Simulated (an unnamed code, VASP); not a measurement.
C: VASP beside the unnamed code

```xyz
2
Lattice="0.0178 1.7923 1.7923 1.7923 0.0178 1.7923 1.7923 1.7923 0.0178" Properties=species:S:1:pos:R:3 pbc="T T T"
C     1.8012    1.8012    1.8012
C     2.7019    2.7019    2.7019
```

Change from the starting cell: equal xy, yz and zx shear strains of +1 %.

Alike in both runs: task single point; functional PBE; k mesh 20 × 20 × 20; occupations fermi-dirac, width 0.08 eV; no spin polarisation.

|  | VASP | unnamed code |
| --- | --- | --- |
| version | VASP 6.6.1 | unnamed code |
| potentials or method | VASP PAW PBE potentials, release 64 (C), cutoff 520 eV | all-electron LAPW, scalar-relativistic |

The unnamed code gave:

| Property | Result |
| --- | --- |
| gap on the k mesh at the Fermi level (eV) | 4.13 |
| pressure (GPa) | 1.9 |
| traceless stress, the component that is largest in VASP (GPa) | -5.60 |
| rms of the force components (eV/Å) | 0.022 |

Problem. What did VASP give for the same quantities?

Solution. gap on the k mesh at the Fermi level (eV): 4.12; pressure (GPa): 2.6; traceless stress, the component that is largest in VASP (GPa): -5.63; rms of the force components (eV/Å): 0.024.

Atom by atom the forces differ by 0.003 eV/Å (rms over components). The unnamed code ran all-electron here, and VASP with PAW potentials.

How long it took:

- unnamed code: 27 s of wall time on 1 thread of an Intel Xeon 6975P-C (Granite Rapids), started by `dft run input.yaml --threads 1 --pin off --max-ram 3072MiB --backend cpu --events-out ev --progress --plain --runs-dir out`.

Each run was timed once on a shared host, so it is rough. A run may also have computed things that aren't shown. The unnamed code was a development build. These times show the scale of the cost.
